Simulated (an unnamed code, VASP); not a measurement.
## One calculation of Ge2TeS, two programs

The input POSCAR:

```
Ge2TeS
1.0
    1.9983113438      1.1537255923      6.4664781061
   -1.9983113438      1.1537255923      6.4664781061
    0.0000000000     -2.3074511845      6.4664781061
S Te Ge
1 1 2
Direct
    1.0000000000      0.0000000000      0.0000000000
    0.5000000000      0.5000000000      0.5000000000
    0.2586631631      0.2586631631      0.2586631631
    0.7413368369      0.7413368369      0.7413368369
```

INCAR.step1

```
SYSTEM = Ge2TeS
  PREC = Accurate
  ENCUT = 520
  ISMEAR = 0
  SIGMA = 0.01
  LREAL = .False.
  LASPH = .True.
  NELM = 80
  NBANDS = 28
  GGA = PE
  ALGO = Normal
  EDIFF = 1E-4
  LWAVE = .True.
  LCHARG = .False.
```

INCAR.step2

```
SYSTEM = Ge2TeS
  PREC = Accurate
  ENCUT = 520
  EDIFF = 1E-6
  ISMEAR = 0
  SIGMA = 0.01
  LREAL = .False.
  LASPH = .True.
  NELM = 80
  ALGO = Normal
  ISIF = 2
  LWAVE = .False.
  LCHARG = .True.
  METAGGA = R2SCAN
  LMIXTAU = .True.
  LELF = .True.
  LVHAR = .True.
  NBANDS = 28
  ISTART = 1
```

KPOINTS

```
Automatic mesh
0
Gamma
  6 6 6
  0 0 0
```

Input for the unnamed code:

```yaml
crystal:
  lattice:
    - [1.9983113438, 1.1537255923, 6.4664781061]
    - [-1.9983113438, 1.1537255923, 6.4664781061]
    - [0.0, -2.3074511845, 6.4664781061]
  atoms:
    - { symbol: S, position: [1.0, 0.0, 0.0] }
    - { symbol: Te, position: [0.5, 0.5, 0.5] }
    - { symbol: Ge, position: [0.2586631631, 0.2586631631, 0.2586631631] }
    - { symbol: Ge, position: [0.7413368369, 0.7413368369, 0.7413368369] }
kpoints:
  mp_grid: { grid: [6, 6, 6] }
hamiltonian:
  xc: r2scan
scf:
  occupations: { method: fixed }
  n_extra_bands: 5
output:
  forces: true
  stress: true
  eigenvalues: true
```

Alike in both runs: task single point; functional r2SCAN; k mesh 6 × 6 × 6; no spin polarisation.

|  | VASP | unnamed code |
| --- | --- | --- |
| version | VASP 6.6.1 | unnamed code |
| potentials or method | VASP PAW PBE potentials, release 64 (S, Te, Ge_d) | plane waves, PAW |
| plane-wave cutoff (eV) | 520 | 500 |
| occupations | gaussian, width 0.01 eV | fixed |
| valence electrons in the cell | 40 | 50 |

The unnamed code gave:

```
gap on the k mesh at the Fermi level (eV)                     : 0.14
pressure (GPa)                                                : 2.0
traceless stress, the component that is largest in VASP (GPa) : -0.05
rms of the force components (eV/Å)                            : 0.009
```

Estimate VASP's values.

gap on the k mesh at the Fermi level (eV): 0.14; pressure (GPa): 1.9; traceless stress, the component that is largest in VASP (GPa): -0.06; rms of the force components (eV/Å): 0.013.

VASP's potentials were made for PBE, not for r2SCAN. Atom by atom the forces differ by 0.005 eV/Å (rms over components). VASP's potentials hold 40 valence electrons a cell and the unnamed code's 50, so a difference there can come from the potentials and not from the codes.

Spin-orbit coupling is off throughout.

How long it took:

|  | unnamed code | VASP |
| --- | --- | --- |
| wall time | 6.7 s | not given |
| run on | 2 threads | 1 core |
| processor | Arm Neoverse V1 | Intel Xeon 6975P-C (Granite Rapids) |
| launch command | `dft run input.yaml --threads 2 --pin off --max-ram 2764MiB --backend cpu --events-out ev --progress --plain --runs-dir out` | `mpirun -np 1 vasp_std > vasp.out` |

Each time is that of a single run on a shared host, so it is rough. A run may also have computed things that aren't shown. The unnamed code was a development build. These times show the scale of the cost.
